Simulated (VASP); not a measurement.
Input of a VASP 6.6.1 run:

INCAR

```
SYSTEM = WSe2
ALGO = Normal ; DIPOL = 0.5 0.5 0.421
EDIFF = 1E-6 ; ENCUT = 400
GGA = PS ; GGA_COMPAT = .False.
IDIPOL = 3 ; ISIF = 2
ISMEAR = 0 ; LASPH = .True.
LCHARG = .False. ; LDIPOL = .True.
LREAL = .False. ; LWAVE = .False.
NBANDS = 20 ; NELM = 120
NELMDL = -8 ; PREC = Accurate
SIGMA = 0.04
```

File KPOINTS:

```
k-points
0
Gamma
  12 12 1
  0 0 0
```

File POSCAR:

```
WSe2
1.0
    3.3161001911      0.0000000000      0.0000000000
   -1.6580500956      2.8718270070      0.0000000000
    0.0000000000      0.0000000000     21.9600000000
Se W
2 1
Direct
    0.6666666667      0.3333333333      0.3455755013
    0.6666666667      0.3333333333      0.4964200259
    0.3333333333      0.6666666667      0.4209620076
```

Potentials or basis: VASP PAW PBE potentials, release 64 (Se, W_sv).

Launch:

```bash
$ cat potpaw_PBE.64/Se/POTCAR potpaw_PBE.64/W_sv/POTCAR > POTCAR
$ mpirun -np 1 vasp_std > vasp.out
```

(1) What does it give for the band gap on the k mesh?

(2) Predict the largest force.

Results:

(1) 1.51 eV, direct.

(2) 0.056 eV/Å.

Caveat: the PAW data sets were made with another functional, which shifts forces and pressure a little; spin-orbit coupling is left out, which moves the levels of the heavy elements.

Run time: the PBEsol single point behind this (3 atoms in its input) needed 2.4 min of wall time on one MPI rank of Intel Xeon 8259CL. The host was shared with other jobs, which can slow a run.
